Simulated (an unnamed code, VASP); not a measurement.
## Two plane-wave programs on GaSb3

```xyz
4
Lattice="0.0000 3.6966 3.6481 3.6966 0.0000 3.6481 3.6966 3.6966 0.0000" Properties=species:S:1:pos:R:3 pbc="T T T"
Ga    0.0000    0.0000    0.0000
Sb    1.8483    1.8483    1.8241
Sb    5.5450    5.5450    5.4722
Sb    3.6966    3.6966    3.6481
```

Change from the starting cell: mode 4 frozen in at +0.000 Å, equal normal strain along x and y +0.0133.

Alike in both runs: task single point; functional PBE; dispersion D3(BJ); k mesh 10 × 10 × 10; occupations gaussian, width 0.15 eV; no spin polarisation.

```csv
,VASP,unnamed code
version,VASP 6.6.1,unnamed code
potentials or method,"VASP PAW PBE potentials, release 64 (Ga_d, Sb)","scalar-relativistic, plane waves, PAW"
plane-wave cutoff (eV),520,420
valence electrons in the cell,28,58
```

The unnamed code gave:

| Item | Value |
| --- | --- |
| gap on the k mesh at the Fermi level (eV) | none |
| pressure (GPa) | -1.5 |
| traceless stress, the component that is largest in VASP (GPa) | 0.32 |

Task: What did VASP give for the same quantities?

Result: gap on the k mesh at the Fermi level (eV): none; pressure (GPa): -1.6; traceless stress, the component that is largest in VASP (GPa): 0.32.

A gap of «none» marks a metal or a gap that the smearing closes. VASP's potentials hold 28 valence electrons a cell and the unnamed code's 58, so a difference there can come from the potentials and not from the codes.

Spin-orbit coupling is off throughout.

Cost of the runs:

- unnamed code: 24 s of wall time on 2 threads of an Arm Neoverse N1, started by `dft run input.yaml --threads 2 --pin off --max-ram 4096MiB --backend cpu --events-out ev --progress --plain --runs-dir out`.

Each time is that of a single run on a shared host, so it is rough. A run may also have computed things that aren't shown. The unnamed code was a development build.
